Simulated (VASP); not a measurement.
The system is Ta.

```
Ta
1.0
    -1.65128    1.65128    1.65128
     1.65128   -1.65128    1.65128
     1.65128    1.65128   -1.65128
Ta
1
Cartesian
  0.0000 0.0000 0.0000
```

| Quantity | Value |
| --- | --- |
| Program | VASP 6.6.1 |
| Task | relaxation of cell and atoms |
| Functional | PBE |
| Dispersion | D3(BJ) |
| Potentials or basis | VASP PAW PBE potentials, release 64 (Ta_pv) |
| Cutoff | 500 eV |
| k mesh | 12 × 12 × 12 |
| Occupations | fermi-dirac, width 0.1 eV |
| Spin | no spin polarisation |

At the start: pressure -3.1 GPa; volume 18.01 Å³/atom.

**Question.** Where does the relaxation end?

**Answer.** Over 3 steps the energy falls by 2.8 meV/atom and the volume is 17.73 Å³/atom (-1.6 %); space group Im-3m (No. 229, to 0.1 Å) before and after.

The path:
```csv
step,energy change (eV),largest force (eV/Å),pressure (GPa),volume (Å³)
1,0.0000,0.0000,-3.07,18.01
2,0.0107,0.0000,7.38,17.13
3,-0.0028,0.0000,-0.03,17.73
```

Final structure:
```yaml
crystal:
  lattice:
    - [-1.64267, 1.64267, 1.64267]
    - [1.64267, -1.64267, 1.64267]
    - [1.64267, 1.64267, -1.64267]
  atoms:
    - { symbol: Ta, position: [0.00000, 0.00000, 0.00000] }
```

Cost: the PBE+D3(BJ) cell relaxation behind this needed 37 s on one MPI rank of Intel Xeon 8259CL. Command: `mpirun -np 1 vasp_std > vasp.out`. The host was shared, so the time is rough.
